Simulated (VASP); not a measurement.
# Cd (P6_3/mmc) in VASP: further runs

The runs below take Cd through elastic constants, with PBEsol.

Everything below comes from runs of VASP 6.6.1. Logs are shortened: lines on timing, memory, paths and dates and some standing lists are left out, and cuts for length are marked.

### Step 1. The cell of the first run

Symmetry: P6_3/mmc, No. 194, hexagonal system. The conventional cell has a = 2.957 Å, b = 2.957 Å, c = 5.549 Å, α = 90.00°, β = 90.00°, γ = 120.00°. Within 3.9 Å of Cd (site symmetry -6m2) lie 12 Cd at 2.96 to 3.26 Å.

### Step 2. Elastic constants, PBEsol

File INCAR:

```
PREC = Accurate
ENCUT = 500
EDIFF = 1E-8
ISMEAR = -1
SIGMA = 0.1
LREAL = F
LASPH = T
NELM = 120
ALGO = Normal
ISIF = 3
LWAVE = F
LCHARG = T
GGA = PS
IBRION = 6
NFREE = 2
POTIM = 0.015
NSW = 1
GGA_COMPAT = F
```

File KPOINTS:

```
Automatic mesh
0
Gamma
  18 18 8
```

File POSCAR:

```
Cd
1.0
    2.9565523182      0.0000000000      0.0000000000
   -1.4782761591      2.5604494152      0.0000000000
    0.0000000000      0.0000000000      5.5486789832
Cd
2
Direct
    0.3333333333      0.6666666667      0.2500000000
    0.6666666667      0.3333333333      0.7500000000
```

Potentials or basis: VASP PAW PBE potentials, release 64 (Cd).

Run with:

```
$ cat potpaw_PBE.64/Cd/POTCAR > POTCAR
$ mpirun -np 1 vasp_std > vasp.out
```

OUTCAR:

```text
PREC = Accurate
   ENCUT = 500
   EDIFF = 1E-8
   ISMEAR = -1
   LREAL = F
   LASPH = T
   NELM = 120
   ISIF = 3
   GGA = PS
   IBRION = 6
   NFREE = 2
   POTIM = 0.015
   NSW = 1

 ion  position               nearest neighbor table
   1  0.333  0.667  0.250-   2 3.26   2 3.26   2 3.26   2 3.26   2 3.26   2 3.26
   2  0.667  0.333  0.750-   1 3.26   1 3.26   1 3.26   1 3.26   1 3.26   1 3.26

  LATTYP: Found a hexagonal cell.
 ALAT       =     2.9565523182
 C/A-ratio  =     1.8767396569

  Lattice vectors:

 A1 = (   2.9565523182,   0.0000000000,   0.0000000000)
 A2 = (  -1.4782761591,   2.5604494152,   0.0000000000)
 A3 = (   0.0000000000,   0.0000000000,   5.5486789832)

Analysis of symmetry for initial positions (statically):
=====================================================================
 Subroutine PRICEL returns:
 Original cell was already a primitive cell.

 Routine SETGRP: Setting up the symmetry group for a
 hexagonal supercell.

 Subroutine GETGRP returns: Found 24 space group operations
 (whereof 12 operations were pure point group operations)
 out of a pool of 24 trial point group operations.

The static configuration has the point symmetry D_3d.
 The point group associated with its full space group is D_6h.

Analysis of symmetry for dynamics (positions and initial velocities):
=====================================================================
 Subroutine PRICEL returns:
 Original cell was already a primitive cell.

 Routine SETGRP: Setting up the symmetry group for a
 hexagonal supercell.

 Subroutine GETGRP returns: Found 24 space group operations
 (whereof 12 operations were pure point group operations)
 out of a pool of 24 trial point group operations.

The dynamic configuration has the point symmetry D_3d.
 The point group associated with its full space group is D_6h.

 Subroutine INISYM returns: Found 24 space group operations
 (whereof 12 operations are pure point group operations),
 and found     1 'primitive' translations

----------------------------------------------------------------------------------------

                                     Primitive cell

  volume of cell :      42.0041

  direct lattice vectors                    reciprocal lattice vectors
     2.956552318  0.000000000  0.000000000     0.338231796  0.195278218  0.000000000
    -1.478276159  2.560449415  0.000000000     0.000000000  0.390556437  0.000000000
     0.000000000  0.000000000  5.548678983     0.000000000  0.000000000  0.180223077

  length of vectors
     2.956552318  2.956552318  5.548678983     0.390556437  0.390556437  0.180223077

  position of ions in fractional coordinates (direct lattice)
     0.333333333  0.666666667  0.250000000
     0.666666667  0.333333333  0.750000000

  ion indices of the primitive-cell ions
   primitive index   ion index
                 1           1
                 2           2

----------------------------------------------------------------------------------------

 KPOINTS: Automatic mesh

Automatic generation of k-mesh.
 Grid dimensions read from file:
 generate k-points for:   18   18    8

 Generating k-lattice:

  Cartesian coordinates                     Fractional coordinates (reciprocal lattice)
     0.018790655  0.010848790  0.000000000     0.055555556  0.000000000  0.000000000
     0.000000000  0.021697580  0.000000000     0.000000000  0.055555556  0.000000000
[... 114 lines left out ...]
  -------------------------------------------------------------------------------------
  Total        0.1227043      0.1227043      0.0608537      0.0000000     -0.0000000      0.0000000
  in kB        4.6803566      4.6803566      2.3211662      0.0000000     -0.0000000      0.0000000
  external PRESSURE =       3.8939598 kB  Pullay stress =       0.0000000 kB
[... 89 lines left out ...]
  FREE ENERGIE OF THE ION-ELECTRON SYSTEM (eV)
  ---------------------------------------------------
  free  energy   TOTEN  =        -2.4026713420 eV

  energy  without entropy=       -2.3871785282  energy(sigma->0) =       -2.39492494

[... ionic steps 4 to 14 ...]

--------------------------------------- Ionic step       15  -------------------------------------------

 number of electron      24.0000010 magnetization

------------------------ aborting loop because EDIFF is reached ----------------------------------------
[... 67 lines left out ...]
--------------------------------------- Ionic step       17  -------------------------------------------

 number of electron      24.0000009 magnetization

 Free energy of the ion-electron system (eV)
  ---------------------------------------------------
  ext. energy  EPLUGINS =         0.00000000
  ---------------------------------------------------
  free energy    TOTEN  =        -2.40814030 eV

  energy without entropy =       -2.39147486  energy(sigma->0) =       -2.39980758

 E-fermi :   3.0764     XC(G=0): -11.3580

 val. band max:        3.0740723269   @ k =   0.3333   0.3333   0.1250
 cond. band min:       3.1106318436   @ k =   0.5000   0.0000   0.5000
 fundamental gap:      0.0365595167
 Fermi energy:         3.0764258882

 k-point     1 :       0.0000    0.0000    0.0000
  band No.  band energies     occupation
      1      -6.9651      2.00000
      2      -6.6772      2.00000
      3      -6.2731      2.00000
      4      -6.2731      2.00000
      5      -6.2165      2.00000
      6      -6.2165      2.00000
[... 433 lines left out ...]
      3      -6.6751      2.00000
      4      -6.1879      2.00000
      5      -6.0505      2.00000
      6      -5.9403      2.00000
[... 8 lines left out ...]
     15       7.5321      0.00000
     16       9.1535      0.00000

 [... further k-points ...]

------------------------ aborting loop because EDIFF is reached ----------------------------------------

  FORCE on cell =-STRESS in cart. coord.  units (eV):
  Direction    XX          YY          ZZ          XY          YZ          ZX
  --------------------------------------------------------------------------------------
  -------------------------------------------------------------------------------------
  Total        0.1234618      0.1234618      0.0623250      0.0000000      0.0000000      0.0000000
  in kB        4.7092501      4.7092501      2.3772854      0.0000000      0.0000000      0.0000000
  external PRESSURE =       3.9319286 kB  Pullay stress =       0.0000000 kB
[... 17 lines left out ...]
  FREE ENERGIE OF THE ION-ELECTRON SYSTEM (eV)
  ---------------------------------------------------
  free  energy   TOTEN  =        -2.4081402974 eV

  energy  without entropy=       -2.3914748636  energy(sigma->0) =       -2.39980758

 INTERNAL STRAIN TENSORS FROM STRAINED CELLS
 ============================================

 INTERNAL STRAIN TENSOR FOR ION    1 for displacements in x,y,z  (eV/Angst):
          X           Y           Z          XY          YZ          ZX
  --------------------------------------------------------------------------------
  x    -0.00000     0.00000     0.00000     0.52455     0.00000     0.00000
  y     0.49953    -0.50095    -0.00000     0.00003     0.00018    -0.00025
  z     0.00000     0.00000     0.00000     0.00000     0.01123     0.00000

 INTERNAL STRAIN TENSORS FROM DISPLACED ATOMS
 ============================================

 INTERNAL STRAIN TENSOR FOR ION    1 for displacements in x,y,z  (eV/Angst):
          X           Y           Z          XY          YZ          ZX
  --------------------------------------------------------------------------------
  x     0.00000     0.00000     0.00000     0.51917     0.00000     0.00000
  y     0.51917    -0.51917    -0.00000     0.00000     0.00000     0.00000
  z     0.00000    -0.00000     0.00000     0.00000     0.00000     0.00000

 INTERNAL STRAIN TENSOR FOR ION    2 for displacements in x,y,z  (eV/Angst):
          X           Y           Z          XY          YZ          ZX
  --------------------------------------------------------------------------------
  x     0.00000     0.00000     0.00000    -0.51917     0.00000     0.00000
  y    -0.51917     0.51917     0.00000     0.00000     0.00000     0.00000
  z     0.00000     0.00000    -0.00000     0.00000     0.00000     0.00000

 Eigenvectors and eigenvalues of the dynamical matrix
 ----------------------------------------------------

   1 f  =    2.995546 THz    18.821571 2PiTHz   99.920659 cm-1    12.388577 meV
             X         Y         Z           dx          dy          dz
     -0.000000  1.706966  1.387170     0.000000    0.000000    0.707107
      1.478276  0.853483  4.161509    -0.000000   -0.000000   -0.707107
[... 11 lines left out ...]
   4 f  =    0.000000 THz     0.000000 2PiTHz    0.000000 cm-1     0.000000 meV
             X         Y         Z           dx          dy          dz
     -0.000000  1.706966  1.387170    -0.205821   -0.505020    0.450102
      1.478276  0.853483  4.161509    -0.205821   -0.505020    0.450102

   5 f/i=    0.000000 THz     0.000000 2PiTHz    0.000000 cm-1     0.000000 meV
             X         Y         Z           dx          dy          dz
     -0.000000  1.706966  1.387170    -0.674166    0.114165   -0.180185
      1.478276  0.853483  4.161509    -0.674166    0.114165   -0.180185

   6 f/i=    0.000000 THz     0.000000 2PiTHz    0.000001 cm-1     0.000000 meV
             X         Y         Z           dx          dy          dz
     -0.000000  1.706966  1.387170    -0.056019    0.481581    0.514724
      1.478276  0.853483  4.161509    -0.056019    0.481581    0.514724

--------------------------------------------------------------------------------------------------------

 ELASTIC MODULI CONTR FROM IONIC RELAXATION (kBar)
 Direction    XX          YY          ZZ          XY          YZ          ZX
 --------------------------------------------------------------------------------
 XX         -31.9599     31.9599      0.0000      0.0000      0.0000      0.0000
 YY          31.9599    -31.9599     -0.0000     -0.0000      0.0000      0.0000
 ZZ           0.0000     -0.0000     -0.0000      0.0000      0.0000      0.0000
 XY           0.0000     -0.0000      0.0000    -31.9599      0.0000      0.0000
 YZ           0.0000      0.0000      0.0000      0.0000      0.0000      0.0000
 ZX           0.0000      0.0000      0.0000      0.0000      0.0000      0.0000
 --------------------------------------------------------------------------------

 TOTAL ELASTIC MODULI (kBar)
 Direction    XX          YY          ZZ          XY          YZ          ZX
 --------------------------------------------------------------------------------
 XX        1143.9227    513.7054    460.1135      0.0000      0.0000      0.0000
 YY         513.7054   1143.9227    460.1135     -0.0000     -0.0000      0.0000
 ZZ         460.1135    460.1135    536.5710      0.0000      0.0000      0.0000
 XY           0.0000     -0.0000      0.0000    315.1086      0.0000     -0.0000
 YZ           0.0000     -0.0000      0.0000      0.0000    152.9129      0.0000
 ZX           0.0000      0.0000      0.0000     -0.0000      0.0000    152.9129
 --------------------------------------------------------------------------------
```

It took 35 min on 1 thread of Oxide Virtual Turin-like, shared host; peak memory 0.79 GiB.

Results:

| Quantity | Value |
| --- | --- |
| Voigt bulk modulus | 64 GPa |
| Highest phonon frequency at Γ | 100 cm⁻¹ |

Phonon frequencies in cm⁻¹ (negative: imaginary):
```
              q point      frequencies
(0.000, 0.000, 0.000)  0 0 0 39 39 100
```

Elastic tensor in Voigt notation (GPa, in the Cartesian axes of the cell as first typed):
```
115  52  46   0   0   0
 52 115  46   0   0   0
 46  46  54   0   0   0
  0   0   0  15   0   0
  0   0   0   0  15   0
  0   0   0   0   0  32
```

Clamped-ion elastic tensor (GPa):
```
118  49  46   0   0   0
 49 118  46   0   0   0
 46  46  54   0   0   0
  0   0   0  15   0   0
  0   0   0   0  15   0
  0   0   0   0   0  35
```

Note on the elastic constants: the cell is under a pressure of 0.39 GPa, the mean of the first three numbers on OUTCAR's first "in kB" line. By the convention of its IBRION = 6 tables, VASP leaves the pressure out of the nine constants of the upper-left block (C11, C12, …, C33). The slopes of stress against strain, which give the moduli and decide stability, include it. So 0.39 GPa was added to those nine, and the others, such as C44, are unchanged. That makes C11 115 GPa in place of 114, and the Voigt bulk modulus 64 GPa in place of 63. The table in the OUTCAR excerpt is as VASP printed it.

Caveat: the PAW data sets were made with another functional, which shifts forces and pressure a little.

### Step 3. Elastic constants, PBEsol

This run uses another cell than the first one, of 18.47 Å³/atom.

File INCAR:

```
  PREC = Accurate
  ENCUT = 500
  EDIFF = 1E-8
  ISMEAR = -1
  SIGMA = 0.1
  LREAL = False
  LASPH = True
  NELM = 120
  ALGO = Normal
  ISIF = 3
  LWAVE = False
  LCHARG = False
  GGA = PS
  IBRION = 6
  NFREE = 2
  POTIM = 0.015
  NSW = 1
  GGA_COMPAT = False
```

KPOINTS is that of step 2.

File POSCAR:

```
Cd
1.0
    2.9007026480      0.0000000000      0.0000000000
   -1.4503513240      2.5120821820      0.0000000000
    0.0000000000      0.0000000000      5.0685441011
Cd
2
Direct
    0.3333333333      0.6666666667      0.2500000000
    0.6666666667      0.3333333333      0.7500000000
```

Potentials or basis: VASP PAW PBE potentials, release 64 (Cd).

Run with:

```
$ cat potpaw_PBE.64/Cd/POTCAR > POTCAR
$ mpirun -np 1 vasp_std > vasp.out
```

It took 38 min on 1 thread of Oxide Virtual Turin-like, shared host; peak memory 0.71 GiB.

It converged, with:

- Voigt bulk modulus: 118 GPa
- Highest phonon frequency at Γ: 156 cm⁻¹

Phonon frequencies in cm⁻¹ (negative: imaginary):
| q point | frequencies |
| --- | --- |
| (0.000, 0.000, 0.000) | 0 0 0 62 62 156 |

Elastic tensor in Voigt notation (GPa, in the Cartesian axes of the cell as first typed):
```
178  96 103   0   0   0
 96 178 103   0   0   0
103 103 104   0   0   0
  0   0   0  38   0   0
  0   0   0   0  38   0
  0   0   0   0   0  41
```

Clamped-ion elastic tensor (GPa):
```
178  96 103   0   0   0
 96 178 103   0   0   0
103 103 104   0   0   0
  0   0   0  38   0   0
  0   0   0   0  38   0
  0   0   0   0   0  41
```

Note on the elastic constants: here the cell is under a pressure of 10.7 GPa, so 10.7 GPa was added to the nine constants of the upper-left block (C11, C12, …, C33). That makes C11 178 GPa in place of 167, and the Voigt bulk modulus 118 GPa in place of 108.

Caveat: the cell is under stress, which shifts elastic constants; the PAW data sets were made with another functional, which shifts forces and pressure a little.
